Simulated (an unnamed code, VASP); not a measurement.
## CuO: VASP beside the unnamed code

INCAR

```
SYSTEM = CuO
ALGO = Normal ; EDIFF = 1E-7
ENCUT = 520 ; GGA = PE
ISIF = 2 ; ISMEAR = 1
LASPH = .True. ; LCHARG = .False.
LREAL = .False. ; LWAVE = .False.
NBANDS = 25 ; NELM = 100
PREC = Accurate ; SIGMA = 0.02
```

File KPOINTS:

```
k-points
0
Gamma
  16 16 8
  0 0 0
```

The input POSCAR:

```
CuO
1.0
    2.3446500000     -1.7134000000      0.0000000000
    2.3446500000      1.7134000000      0.0000000000
   -0.8605500000      0.0000000000      5.0594400000
Cu O
2 2
Direct
    0.0032000000      0.4968000000      0.0000000000
    0.4968000000      0.0032000000      0.5000000000
    0.5714000000      0.4056000000      0.2537000000
    0.4056000000      0.5714000000      0.7537000000
```

Input for the unnamed code:

```yaml
crystal:
  lattice:
    - [2.34465, -1.7134, 0.0]
    - [2.34465, 1.7134, 0.0]
    - [-0.86055, 0.0, 5.05944]
  atoms:
    - { symbol: Cu, position: [0.0032, 0.4968, 0.0] }
    - { symbol: Cu, position: [0.4968, 0.0032, 0.5] }
    - { symbol: O, position: [0.5714, 0.4056, 0.2537] }
    - { symbol: O, position: [0.4056, 0.5714, 0.7537] }
basis:
  ecutwfc: 420
kpoints:
  mp_grid: { grid: [16, 16, 8] }
hamiltonian:
  xc: pbe
scf:
  occupations: { method: cold, width: 0.02 }
output:
  forces: true
  stress: true
  eigenvalues: true
```

Alike in both runs: task single point; functional PBE; k mesh 16 × 16 × 8; no spin polarisation.

```csv
,VASP,unnamed code
version,VASP 6.6.1,unnamed code
potentials or method,"VASP PAW PBE potentials, release 64 (Cu, O)","scalar-relativistic, plane waves, PAW"
plane-wave cutoff (eV),520,420
occupations,"methfessel-paxton of order 1, width 0.02 eV","cold, width 0.02 eV"
valence electrons in the cell,34,50
```

|  | VASP | unnamed code | unnamed code less VASP |
| --- | --- | --- | --- |
| gap on the k mesh at the Fermi level (eV) | none | none | - |
| pressure (GPa) | 6.4 | 5.7 | -0.67 |
| traceless stress, the component that is largest in VASP (GPa) | -1.81 | -1.73 | +0.076 |
| rms of the force components (eV/Å) | 0.443 | 0.432 | -0.0112 |

Atom by atom the forces differ by 0.024 eV/Å (rms over components). A gap of «none» marks a metal or a gap that the smearing closes. VASP's potentials hold 34 valence electrons a cell and the unnamed code's 50, so a difference there can come from the potentials and not from the codes.

How long it took:

- unnamed code: 44 s of wall time on 1 thread of an Arm Neoverse V2, started by `dft run input.yaml --threads 1 --pin off --max-ram 2560MiB --backend cpu --events-out ev --progress --plain --runs-dir out`.

Each time is that of a single run on a shared host, so it is rough. A run may also have computed things that aren't shown. The unnamed code was a development build. These times show the scale of the cost.
